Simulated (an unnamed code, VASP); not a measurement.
## CsCl in VASP and in the unnamed code

Contents of INCAR:

```
SYSTEM = CsCl
  PREC = Accurate
  ENCUT = 500
  EDIFF = 1E-6
  ISMEAR = 0
  SIGMA = 0.05
  LREAL = .FALSE.
  LASPH = .TRUE.
  NELM = 120
  ALGO = Normal
  ISIF = 2
  LWAVE = .FALSE.
  LCHARG = .FALSE.
  GGA = PE
  NBANDS = 15
  GGA_COMPAT = .FALSE.
```

The input KPOINTS:

```
regular mesh
0
G
  6 6 6
  0 0 0
```

POSCAR

```
CsCl
1.0
    4.3291500000      0.0000000000      0.0000000000
    0.0000000000      4.3291500000      0.0000000000
    0.0000000000      0.0000000000      3.9168500000
Cs Cl
1 1
Direct
    0.0000000000      0.0000000000      0.0000000000
    0.5000000000      0.5000000000      0.5000000000
```

Input for the unnamed code:

```yaml
crystal:
  lattice:
    - [4.32915, 0.0, 0.0]
    - [0.0, 4.32915, 0.0]
    - [0.0, 0.0, 3.91685]
  atoms:
    - { symbol: Cs, position: [0.0, 0.0, 0.0] }
    - { symbol: Cl, position: [0.5, 0.5, 0.5] }
basis:
  ecutwfc: 420
kpoints:
  mp_grid: { grid: [6, 6, 6] }
hamiltonian:
  xc: pbe
scf:
  occupations: { method: gaussian, width: 0.05 }
output:
  forces: true
  stress: true
  eigenvalues: true
```

Change from the starting cell: strain +0.050 along x and y, -0.050 along z, atoms carried along.

Alike in both runs: task single point; functional PBE; k mesh 6 × 6 × 6; occupations gaussian, width 0.05 eV; no spin polarisation.

|  | VASP | unnamed code |
| --- | --- | --- |
| version | VASP 6.6.1 | unnamed code |
| potentials or method | VASP PAW PBE potentials, release 64 (Cs_sv, Cl), cutoff 500 eV | scalar-relativistic, plane waves, PAW |
| valence electrons in the cell | 16 | 16 |

```csv
,VASP,unnamed code,unnamed code less VASP
gap on the k mesh at the Fermi level (eV),4.72,4.73,+0.011
least direct gap on the mesh (eV),4.72,4.73,+0.011
pressure (GPa),0.2,0.2,-0.01
"traceless stress, the component that is largest in VASP (GPa)",1.91,1.91,-0.004
```

With one functional, cell and mesh, what is left measures potentials, basis and numerics.

Spin-orbit coupling is off throughout.

Run times:

|  | VASP | unnamed code |
| --- | --- | --- |
| wall time | not given | 2.4 s |
| run on | 1 core | 1 thread |
| processor | Intel Xeon 8259CL | Arm Neoverse V1 |
| launch command | `mpirun -np 1 vasp_std > vasp.out` | `dft run input.yaml --threads 1 --pin off --max-ram 2560MiB --backend cpu --events-out ev --progress --plain --runs-dir out` |

Each run was timed once on a host shared with other jobs, which can slow it. A time includes anything else that the run computed. The unnamed code was a development build. These times show the scale of the cost.
